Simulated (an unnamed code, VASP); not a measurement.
# Two plane-wave programs on Rb2Nb

The input INCAR:

```
PREC = Accurate
ENCUT = 600
EDIFF = 1E-7
ISMEAR = 0
SIGMA = 0.1
LREAL = F
LASPH = T
NELM = 60
ALGO = Normal
ISIF = 3
LWAVE = F
LCHARG = F
GGA = PE
IBRION = 2
NSW = 90
EDIFFG = -0.04
```

File KPOINTS:

```
Automatic mesh
0
Gamma
  6 6 4
```

File POSCAR:

```
Rb2Nb
1.0
    4.6138122284      0.0000000000      0.0000000000
   -2.3069061142      3.9956785981      0.0000000000
    0.0000000000      0.0000000000      4.9816909443
Rb Nb
2 1
Direct
    0.3333333333      0.6666666667      0.5000000000
    0.6666666667      0.3333333333      0.5000000000
    0.0000000000      0.0000000000      0.0000000000
```

Input for the unnamed code:

```yaml
crystal:
  lattice:
    - [4.6138122284, 0.0, 0.0]
    - [-2.3069061142, 3.9956785981, 0.0]
    - [0.0, 0.0, 4.9816909443]
  atoms:
    - { symbol: Rb, position: [0.3333333333, 0.6666666667, 0.5] }
    - { symbol: Rb, position: [0.6666666667, 0.3333333333, 0.5] }
    - { symbol: Nb, position: [0.0, 0.0, 0.0] }
basis:
  ecutwfc: 420
kpoints:
  mp_grid: { grid: [6, 6, 4] }
hamiltonian:
  xc: pbe
scf:
  occupations: { method: gaussian, width: 0.1 }
  lower_state_search: "off"
output:
  forces: true
  stress: true
  eigenvalues: true
relax:
  adjacent_minimum: "off"
  f_tol: 0.04
  max_steps: 70
  cell: { stress_tol: 0.4 }
```

Alike in both runs: task relaxation of cell and atoms; functional PBE; k mesh 6 × 6 × 4; occupations gaussian, width 0.1 eV; no spin polarisation.

|  | VASP | unnamed code |
| --- | --- | --- |
| version | VASP 6.6.1 | unnamed code |
| potentials or method | VASP PAW PBE potentials, release 64 (Rb_sv, Nb_sv), cutoff 600 eV | scalar-relativistic, plane waves, PAW |
| valence electrons in the cell | 31 | 31 |

|  | VASP | unnamed code | unnamed code less VASP |
| --- | --- | --- | --- |
| gap on the k mesh at the Fermi level, each at its own relaxed structure (eV) | none | none | - |
| relaxed volume (Å³/atom) | 39.44 | 39.53 | +0.095 |
| relaxed cell length with the largest relative difference (Å) | 3.075 | 3.051 | -0.0240 |

A gap of «none» marks a metal or a gap that the smearing closes.

Noted on VASP's run: the volume moved by over 15 %.

Time and hardware:

- unnamed code: 45 s of wall time on 1 thread of an Intel Xeon Platinum 8488C (Sapphire Rapids), started by `dft run input.yaml --threads 1 --pin off --max-ram 2560MiB --backend cpu --events-out ev --progress --plain --runs-dir out`.

Each time is that of a single run on a host shared with other jobs, which can slow it. The unnamed code's time covers its whole relaxation, of 18 steps. The unnamed code was a development build. These times show the scale of the cost.
